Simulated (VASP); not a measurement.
# Ti6C in VASP: a series of runs

Ti6C is run at these levels: PBE; tasks: single point.

Everything below comes from runs of VASP 6.6.1. Logs are shortened: lines on timing, memory, paths and dates and some standing lists are left out, and cuts for length are marked.

## 1. The cell of the first run

The cell holds a slab with vacuum, 7 atoms: a = 2.832 Å, b = 4.579 Å, c = 22.051 Å, α = 90.00°, β = 90.00°, γ = 90.00°.

## 2. Single point, PBE

INCAR reads:

```
SYSTEM = Ti6C
  ALGO = Normal
  DIPOL = 0.5 0.5 0.354
  EDIFF = 1E-7
  ENCUT = 520
  GGA = PE
  IDIPOL = 3
  ISIF = 2
  ISMEAR = 0
  LASPH = .TRUE.
  LCHARG = .FALSE.
  LDIPOL = .TRUE.
  LREAL = .FALSE.
  LWAVE = .FALSE.
  NBANDS = 47
  NELM = 80
  PREC = Accurate
  SIGMA = 0.1
```

KPOINTS reads:

```
k-points
0
G
  9 6 1
  0 0 0
```

POSCAR reads:

```
Ti6C
1.0
    2.8319727860      0.0000000000      0.0000000000
    0.0000000000      4.5793473380      0.0000000000
    0.0000000000      0.0000000000     22.0506909065
Ti C
6 1
Direct
    0.5000000000      0.0000000000      0.1814002118
    0.0000000000      0.5000000000      0.2413504290
    0.5000000000      0.0000000000      0.3013006462
    0.5000000000      0.5000000000      0.3625816208
    0.0000000000      0.0000000000      0.4208167734
    0.5000000000      0.5000000000      0.4784743912
    0.6666666667      1.0000000000      0.4949910018
```

Potentials or basis: VASP PAW PBE potentials, release 64 (Ti_sv, C).

The run is started by

```bash
cat potpaw_PBE.64/Ti_sv/POTCAR potpaw_PBE.64/C/POTCAR > POTCAR
mpirun -np 1 vasp_std > vasp.out
```

OUTCAR:

```text
SYSTEM = Ti6C
   EDIFF = 1E-7
   ENCUT = 520
   GGA = PE
   ISIF = 2
   ISMEAR = 0
   LASPH = .TRUE.
   LREAL = .FALSE.
   NELM = 80
   PREC = Accurate

 ion  position               nearest neighbor table
   1  0.500  0.000  0.181-   3 2.64
   2  0.000  0.500  0.241-
   3  0.500  0.000  0.301-   1 2.64   4 2.66   4 2.66
   4  0.500  0.500  0.363-   6 2.56   3 2.66   3 2.66
   5  0.000  0.000  0.421-   7 1.89
   6  0.500  0.500  0.478-   7 2.37   7 2.37   4 2.56
   7  0.667  0.000  0.495-   5 1.89   6 2.37   6 2.37

  LATTYP: Found a simple orthorhombic cell.
 ALAT       =     2.8319727860
 B/A-ratio  =     1.6170167173
 C/A-ratio  =     7.7863357358

  Lattice vectors:

 A1 = (   2.8319727860,   0.0000000000,   0.0000000000)
 A2 = (   0.0000000000,   4.5793473380,   0.0000000000)
 A3 = (   0.0000000000,   0.0000000000,  22.0506909065)

Analysis of symmetry for initial positions (statically):
=====================================================================
 Subroutine PRICEL returns:
 Original cell was already a primitive cell.

 Routine SETGRP: Setting up the symmetry group for a
 simple orthorhombic supercell.

 Subroutine GETGRP returns: Found  2 space group operations
 (whereof  2 operations were pure point group operations)
 out of a pool of  8 trial point group operations.

The static configuration has the point symmetry C_1h.

Analysis of symmetry for dynamics (positions and initial velocities):
=====================================================================
 Subroutine PRICEL returns:
 Original cell was already a primitive cell.

 Routine SETGRP: Setting up the symmetry group for a
 simple orthorhombic supercell.

 Subroutine GETGRP returns: Found  2 space group operations
 (whereof  2 operations were pure point group operations)
 out of a pool of  8 trial point group operations.

The dynamic configuration has the point symmetry C_1h.

 Subroutine INISYM returns: Found  2 space group operations
 (whereof  2 operations are pure point group operations),
 and found     1 'primitive' translations

----------------------------------------------------------------------------------------

                                     Primitive cell

  volume of cell :     285.9663

  direct lattice vectors                    reciprocal lattice vectors
     2.831972786  0.000000000  0.000000000     0.353110738  0.000000000  0.000000000
     0.000000000  4.579347338  0.000000000     0.000000000  0.218371730  0.000000000
     0.000000000  0.000000000 22.050690907     0.000000000  0.000000000  0.045350053

  length of vectors
     2.831972786  4.579347338 22.050690907     0.353110738  0.218371730  0.045350053

  position of ions in fractional coordinates (direct lattice)
     0.500000000  0.000000000  0.181400212
     0.000000000  0.500000000  0.241350429
     0.500000000  0.000000000  0.301300646
     0.500000000  0.500000000  0.362581621
     0.000000000  0.000000000  0.420816773
     0.500000000  0.500000000  0.478474391
     0.666666667  0.000000000  0.494991002

  ion indices of the primitive-cell ions
   primitive index   ion index
                 1           1
                 2           2
                 3           3
                 4           4
                 5           5
                 6           6
                 7           7

----------------------------------------------------------------------------------------

 KPOINTS: k-points

Automatic generation of k-mesh.
 Grid dimensions read from file:
 generate k-points for:    9    6    1

 Generating k-lattice:

  Cartesian coordinates                     Fractional coordinates (reciprocal lattice)
     0.039234526  0.000000000  0.000000000     0.111111111  0.000000000  0.000000000
     0.000000000  0.036395288  0.000000000     0.000000000  0.166666667  0.000000000
     0.000000000  0.000000000  0.045350053     0.000000000  0.000000000  1.000000000

  Length of vectors
     0.039234526  0.036395288  0.045350053

  Shift w.r.t. Gamma in fractional coordinates (k-lattice)
     0.000000000  0.000000000  0.000000000

 Subroutine IBZKPT returns following result:
 ===========================================

 Found     20 irreducible k-points:

 Following reciprocal coordinates:
            Coordinates               Weight
  0.000000  0.000000  0.000000      1.000000
  0.111111  0.000000  0.000000      2.000000
  0.222222  0.000000  0.000000      2.000000
  0.333333  0.000000  0.000000      2.000000
  0.444444  0.000000  0.000000      2.000000
  0.000000  0.166667  0.000000      2.000000
[... 12 lines left out ...]
  0.333333  0.500000  0.000000      2.000000
  0.444444  0.500000  0.000000      2.000000
   k-points           NKPTS =     20   k-points in BZ     NKDIM =     20   number of bands    NBANDS=     47
   number of dos      NEDOS =    301   number of ions     NIONS =      7
   total plane-waves  NPLWV = 145152
   dimension x,y,z NGX =    24 NGY =   36 NGZ =  168
   dimension x,y,z NGXF=    48 NGYF=   72 NGZF=  336
   ions per type =               6   1
   NGX,Y,Z   is equivalent  to a cutoff of  14.09, 13.07, 12.67 a.u.
   NGXF,Y,Z  is equivalent  to a cutoff of  28.18, 26.14, 25.33 a.u.
 SYSTEM =  Ti6C
   PREC   = accura    normal or accurate (medium, high low for compatibility)
   ISTART =      0    job   : 0-new  1-cont  2-samecut
   ICHARG =      2    charge: 1-file 2-atom 10-const
   ISPIN  =      1    spin polarized calculation?
   LNONCOLLINEAR =      F non collinear calculations
   LSORBIT =      F    spin-orbit coupling
   LASPH  =      T    aspherical Exc in radial PAW
   ENCUT  =  520.0 eV  38.22 Ry    6.18 a.u.   5.27  8.51 41.00*2*pi/ulx,y,z
   NELM   =     80;   NELMIN=  2; NELMDL= -5     # of ELM steps
   EDIFF  = 0.1E-06   stopping-criterion for ELM
   LREAL  =      F    real-space projection
   EDIFFG = 0.1E-05   stopping-criterion for IOM
   NSW    =      0    number of steps for IOM
   IBRION =     -1    ionic relax: 0-MD 1-quasi-New 2-CG
   NFREE  =      0    steps in history (QN), initial steepest desc. (CG)
   ISIF   =      2    stress and relaxation
   ISYM   =      2    0-nonsym 1-usesym 2-fastsym
   POTIM  = 0.5000    time-step for ionic-motion
   TEBEG  =    0.0;   TEEND  =   0.0 temperature during run
   PSTRESS=    0.0 pullay stress
   NELECT =      76.0000    total number of electrons
   NUPDOWN=      -1.0000    fix difference up-down
   EMIN   =  10.00;   EMAX   =-10.00  energy-range for DOS
   EFERMI =   0.00;   METHOD = LEGACY
   ISMEAR =     0;   SIGMA  =   0.10  broadening in eV -4-tet -1-fermi 0-gaus
   EFERMI_NEDOS =   21; number of points for ismear=-14 and -15
   IALGO  =     38    algorithm
   IMIX   =      4    mixing-type and parameters
     AMIX     =   0.40;   BMIX     =  1.00
     AMIX_MAG =   1.60;   BMIX_MAG =  1.00
  volume/ion in A,a.u.               =      40.85       275.69
  Fermi-wavevector in a.u.,A,eV,Ry     =   1.052546  1.989023 15.073256  1.107853
  Thomas-Fermi vector in A             =   2.187633
   LORBIT       =      0    0 simple, 1 ext, 2 COOP (PROOUT), +10 PAW based schemes
   GGA     = PE    functional components
   LHFCALC =     F    Hartree Fock is set to
   AEXX    =    0.0000 exact exchange contribution
   IVDW    =     0    specifies the selected vdW correction
   LEPSILON=     F    determine dielectric tensor
   LRPA    =     F    only Hartree local field effects (RPA)
 non-spin polarized calculation
 Gauss-broadening in eV      SIGMA  =   0.10
  energy-cutoff  :      520.00
  volume of cell :      285.97
 maximum number of plane-waves:      7748
 NGX is ok and might be reduce to    24

 dipolmoment           0.000000      0.000000     -0.032485 electrons x Angstroem

 number of electron      75.9999999 magnetization

 dipolmoment           0.000000      0.000000      0.094428 electrons x Angstroem

 Free energy of the ion-electron system (eV)
  ---------------------------------------------------
  ext. energy  EPLUGINS =         0.00000000
  ---------------------------------------------------
  free energy    TOTEN  =       -51.83829366 eV

  energy without entropy =      -51.79430899  energy(sigma->0) =      -51.81630132

 E-fermi :   0.7118     XC(G=0):  -5.3512

 val. band max:        0.7088447768   @ k =   0.3333   0.1667   0.0000
 cond. band min:       0.7120801855   @ k =   0.2222   0.3333   0.0000
 fundamental gap:      0.0032354087
 Fermi energy:         0.7118285215

 k-point     1 :       0.0000    0.0000    0.0000
  band No.  band energies     occupation
      1     -56.3576      2.00000
      2     -56.2413      2.00000
      3     -56.1304      2.00000
      4     -55.8771      2.00000
      5     -55.7073      2.00000
      6     -55.6384      2.00000
[... 39 lines left out ...]
     46       1.9967      0.00000
     47       2.3184      0.00000

 k-point     2 :       0.1111    0.0000    0.0000
  band No.  band energies     occupation
      1     -56.3511      2.00000
      2     -56.2341      2.00000
      3     -56.1247      2.00000
      4     -55.8708      2.00000
      5     -55.7003      2.00000
      6     -55.6330      2.00000
[... 39 lines left out ...]
     46       1.9393      0.00000
     47       2.1464      0.00000

 k-point     3 :       0.2222    0.0000    0.0000
  band No.  band energies     occupation
      1     -56.3345      2.00000
      2     -56.2158      2.00000
      3     -56.1104      2.00000
      4     -55.8547      2.00000
      5     -55.6823      2.00000
      6     -55.6197      2.00000
[... 839 lines left out ...]
     46       1.9732      0.00000
     47       2.0332      0.00000

 k-point    20 :       0.4444    0.5000    0.0000
  band No.  band energies     occupation
      1     -56.3032      2.00000
      2     -56.1806      2.00000
      3     -56.0838      2.00000
      4     -55.8062      2.00000
      5     -55.6660      2.00000
      6     -55.5954      2.00000
[... 39 lines left out ...]
     46       1.8299      0.00000
     47       2.0900      0.00000

------------------------ aborting loop because EDIFF is reached ----------------------------------------

 vacuum level on the upper side and lower side of the slab       (xc-potential included)         0.541        -0.781

  FORCE on cell =-STRESS in cart. coord.  units (eV):
  Direction    XX          YY          ZZ          XY          YZ          ZX
  --------------------------------------------------------------------------------------
  -------------------------------------------------------------------------------------
  Total       -0.3080753    -10.7867764      1.4419624      0.0000000      0.0000000     -1.2196984
  in kB       -1.7260471    -60.4348427      8.0788523      0.0000000      0.0000000     -6.8335782
  external PRESSURE =     -18.0273458 kB  Pullay stress =       0.0000000 kB

 VOLUME and BASIS-vectors are now :
 -----------------------------------------------------------------------------
  energy-cutoff  :      520.00
  volume of cell :      285.97
      direct lattice vectors                 reciprocal lattice vectors
     2.831972786  0.000000000  0.000000000     0.353110738  0.000000000  0.000000000
     0.000000000  4.579347338  0.000000000     0.000000000  0.218371730  0.000000000
     0.000000000  0.000000000 22.050690907     0.000000000  0.000000000  0.045350053

 POSITION                                       TOTAL-FORCE (eV/Angst)
 -----------------------------------------------------------------------------------
      1.41599      0.00000      4.00000        -0.029688      0.000000      0.360183
      0.00000      2.28967      5.32194        -0.008723      0.000000      0.160181
      1.41599      0.00000      6.64389         0.009077      0.000000     -0.531363
      1.41599      2.28967      7.99518         0.002771      0.000000     -0.798381
      0.00000      0.00000      9.27930         0.867700      0.000000     -0.424812
      1.41599      2.28967     10.55069         0.020656      0.000000      1.191301
      1.88798      0.00000     10.91489        -0.861793      0.000000      0.042892
 -----------------------------------------------------------------------------------
    total drift:                               -0.000032      0.000000     -0.000191

  FREE ENERGIE OF THE ION-ELECTRON SYSTEM (eV)
  ---------------------------------------------------
  free  energy   TOTEN  =       -51.8382936606 eV

  energy  without entropy=      -51.7943089871  energy(sigma->0) =      -51.81630132

 vacuum level on the upper side and lower side of the slab         5.327         3.972
```

Run time: 5.8 min. Hardware: 1 thread of Intel Xeon 6975P-C (Granite Rapids), shared host; peak memory 0.46 GiB.

What came out:

* Free energy: -51.8383 eV
* Largest force: 1.191 eV/Å
* Band gap on the k mesh: zero (bands 38 and 39 overlap by 0.14 eV)

Forces in eV/Å, atoms in the order of the input:
```
Ti  -0.030  0.000  0.360
Ti  -0.009  0.000  0.160
Ti   0.009  0.000 -0.531
Ti   0.003  0.000 -0.798
Ti   0.868  0.000 -0.425
Ti   0.021  0.000  1.191
C   -0.862  0.000  0.043
```

## 3. Single point, PBE

INCAR reads:

```
SYSTEM = Ti6C
PREC     = Accurate       ! precision mode
ENCUT    = 520            ! plane-wave cutoff, eV
EDIFF    = 1E-7           ! SCF threshold, eV
ISMEAR   = 0              ! smearing method
SIGMA    = 0.1            ! smearing width, eV
LREAL    = .False.        ! projectors in reciprocal space
LASPH    = .True.         ! aspherical terms in the spheres
NELM     = 80             ! most SCF steps
ALGO     = Normal         ! electronic algorithm
ISIF     = 2              ! what is computed and relaxed
LWAVE    = .False.        ! write WAVECAR
LCHARG   = .False.        ! write CHGCAR
LDIPOL   = .True.       
IDIPOL   = 3            
DIPOL    = 0.5 0.5 0.355
GGA      = PE             ! functional
NBANDS   = 47             ! bands
```

KPOINTS reads:

```
Automatic mesh
0
Gamma
  9 6 1
  0 0 0
```

POSCAR: that of step 2 with these lines changed.

```diff
@@ -14,2 +14,2 @@
     0.5000000000      0.5000000000      0.4784743912
-    0.6666666667      1.0000000000      0.4949910018
+    1.0000000000      0.8000000000      0.4960752129
```

Potentials or basis: VASP PAW PBE potentials, release 64 (Ti_sv, C).

The run is started by

```bash
cat potpaw_PBE.64/Ti_sv/POTCAR potpaw_PBE.64/C/POTCAR > POTCAR
mpirun -np 1 vasp_std > vasp.out
```

It took 6.5 min on 1 thread of Intel Xeon 6975P-C (Granite Rapids), shared host; peak memory 0.46 GiB.

It converged, with:

| Item | Value |
| --- | --- |
| Free energy | -52.0233 eV |
| Largest force | 1.987 eV/Å |
| Band gap on the k mesh | zero (bands 38 and 39 overlap by 0.15 eV) |

Forces in eV/Å, atoms in the order of the input:
```
Ti   0.000  0.084  0.359
Ti   0.000 -0.112  0.212
Ti   0.000 -0.013 -0.544
Ti   0.000 -0.246 -0.863
Ti   0.000  0.091 -0.874
Ti   0.000  1.076  1.670
C    0.000 -0.880  0.040
```

Levels at points of the mesh, in eV from the Fermi level:
| k point | band 36 | band 37 | band 38 | band 39 | band 40 | band 41 |
| --- | --- | --- | --- | --- | --- | --- |
| (0.00, 0.00, 0.00) | -0.44 | -0.30 | -0.09 | 0.05 | 0.18 | 0.40 |
| (0.00, 0.50, 0.00) | -0.38 | -0.22 | -0.18 | 0.22 | 0.30 | 0.46 |

The gap in the log of VASP goes by the Fermi energy; the results here count the filled bands.